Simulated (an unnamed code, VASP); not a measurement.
# GaSb in VASP and in the unnamed code

The input INCAR:

```
SYSTEM = GaSb
PREC = Accurate
ENCUT = 600
EDIFF = 1E-7
ISMEAR = 0
SIGMA = 0.01
LREAL = .False.
LASPH = .True.
NELM = 100
ALGO = Normal
ISIF = 3
LWAVE = .False.
LCHARG = .False.
IBRION = 2
NSW = 100
EDIFFG = -0.002
```

KPOINTS

```
regular mesh
0
Gamma
  8 8 8
  0 0 0
```

The input POSCAR:

```
GaSb
1.0
    0.0000000000      3.0244335307      3.0244335307
    3.0244335307      0.0000000000      3.0244335307
    3.0244335307      3.0244335307      0.0000000000
Ga Sb
1 1
Direct
    0.0000000000      0.0000000000      0.0000000000
    0.2500000000      0.2500000000      0.2500000000
```

Input for the unnamed code:

```yaml
crystal:
  lattice:
    - [0.0, 3.0244335307, 3.0244335307]
    - [3.0244335307, 0.0, 3.0244335307]
    - [3.0244335307, 3.0244335307, 0.0]
  atoms:
    - { symbol: Ga, position: [0.0, 0.0, 0.0] }
    - { symbol: Sb, position: [0.25, 0.25, 0.25] }
basis:
  ecutwfc: 420
kpoints:
  mp_grid: { grid: [8, 8, 8] }
hamiltonian:
  xc: lda
  pseudopotentials: { kind: paw, paw: { folder: soft_1 } }
scf:
  occupations: { method: gaussian, width: 0.01 }
output:
  forces: true
  stress: true
  eigenvalues: true
  write_density: true
  write_potential: true
  elf: true
  volumetric_format: npy
relax:
  adjacent_minimum: "off"
  f_tol: 0.002
  max_steps: 80
  cell: { stress_tol: 0.02 }
```

Alike in both runs: task relaxation of cell and atoms; functional LDA; k mesh 8 × 8 × 8; occupations gaussian, width 0.01 eV; no spin polarisation.

|  | VASP | unnamed code |
| --- | --- | --- |
| version | VASP 6.6.1 | unnamed code |
| potentials or method | VASP PAW LDA potentials, release 64 (Ga_d, Sb), cutoff 600 eV | scalar-relativistic, plane waves, PAW |
| valence electrons in the cell | 18 | 28 |

The unnamed code gave:

```
gap on the k mesh at the Fermi level, each at its own relaxed structure (eV) : 0.08
relaxed volume (Å³/atom)                                                     : 27.64
relaxed cell length with the largest relative difference (Å)                 : 4.276
```

Which values does VASP return?

gap on the k mesh at the Fermi level, each at its own relaxed structure (eV): 0.10; relaxed volume (Å³/atom): 27.74; relaxed cell length with the largest relative difference (Å): 4.281.

LDA's correlation is that of Perdew and Zunger in VASP and of Perdew and Wang (1992) in the unnamed code. VASP's potentials hold 18 valence electrons a cell and the unnamed code's 28, so a difference there can come from the potentials and not from the codes.

Spin-orbit coupling is off throughout.

Run times:

- unnamed code: 4.3 s of wall time on 4 threads of an Intel Xeon Platinum 8259CL (Skylake/Cascade Lake), started by `dft run input.yaml --threads 4 --pin off --max-ram 10240MiB --backend cpu --events-out ev --progress --plain --runs-dir out`.

Each time is that of a single run on a host shared with other jobs, which can slow it. The unnamed code's time covers its whole relaxation, of 3 steps. The unnamed code was a development build.
